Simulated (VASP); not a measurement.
Write the native input for VASP 6.6.1 that does the following.

| Quantity | Value |
| --- | --- |
| Task | relaxation of the atoms |
| Functional | PBE |
| Dispersion | D3(BJ) |
| Potentials or basis | VASP PAW PBE potentials, release 64 (Ir) |
| Cutoff | 520 eV |
| k mesh | 4 × 4 × 1 |
| Occupations | gaussian, width 0.05 eV |
| Spin | no spin polarisation |
| Dipole correction | no |
| Atoms held fixed (from 0) | [0, 1, 2, 3] |
| Further INCAR settings | ALGO = Normal; EDIFF = 1e-06; IBRION = 2; EDIFFG = -0.03; NSW = 80 |

The structure of Ir lies in POSCAR:

```
Ir
1.0
    5.4305800000      0.0000000000      0.0000000000
    2.7152900000      4.7030200000      0.0000000000
    0.0000000000      0.0000000000     16.4340500000
Ir
13
Selective dynamics
Direct
    0.1666667000      0.1666667000      0.0608493000  F F F
    0.6666667000      0.1666667000      0.0608493000  F F F
    0.1666667000      0.6666667000      0.0608493000  F F F
    0.6666667000      0.6666667000      0.0608493000  F F F
   -0.1666667000      0.3333333000      0.1957536000  T T T
    0.3333333000      0.3333333000      0.1957536000  T T T
   -0.1666667000      0.8333333000      0.1957536000  T T T
    0.3333333000      0.8333333000      0.1957536000  T T T
    0.0000000000      0.0000000000      0.3306580000  T T T
    0.5000000000      0.0000000000      0.3306580000  T T T
    0.0000000000      0.5000000000      0.3306580000  T T T
    0.5000000000      0.5000000000      0.3306580000  T T T
    0.7615585000      0.5042885000      0.4888661000  T T T
```

The input as run:

INCAR

```
SYSTEM = Ir
PREC = Accurate ; ENCUT = 520
EDIFF = 1E-6 ; ISMEAR = 0
SIGMA = 0.05 ; LREAL = .False.
LASPH = .True. ; NELM = 100
ALGO = Normal ; ISIF = 2
LWAVE = .False. ; LCHARG = .False.
GGA = PE ; IVDW = 12
IBRION = 2 ; NSW = 80
EDIFFG = -0.03 ; KPAR = 4
```

KPOINTS

```
Automatic mesh
0
Gamma
  4 4 1
  0 0 0
```

Potentials or basis: VASP PAW PBE potentials, release 64 (Ir).

Run with:

```sh
$ cat potpaw_PBE.64/Ir/POTCAR > POTCAR
$ mpirun -np 4 vasp_std > vasp.out
```

Results of the run:

* Band gap on the k mesh: zero (an odd number of electrons rules out a gap without spin polarisation)
* Dispersion energy per atom: -0.495 eV

Caveat: there is no dipole correction, which matters where the two faces differ; spin-orbit coupling is left out, which moves the levels of the heavy elements.

It took 110 min on 4 MPI ranks on Intel(R) Xeon(R) Platinum 8488C (Sapphire Rapids), with other jobs on the host, peak memory 0.65 GiB a rank.
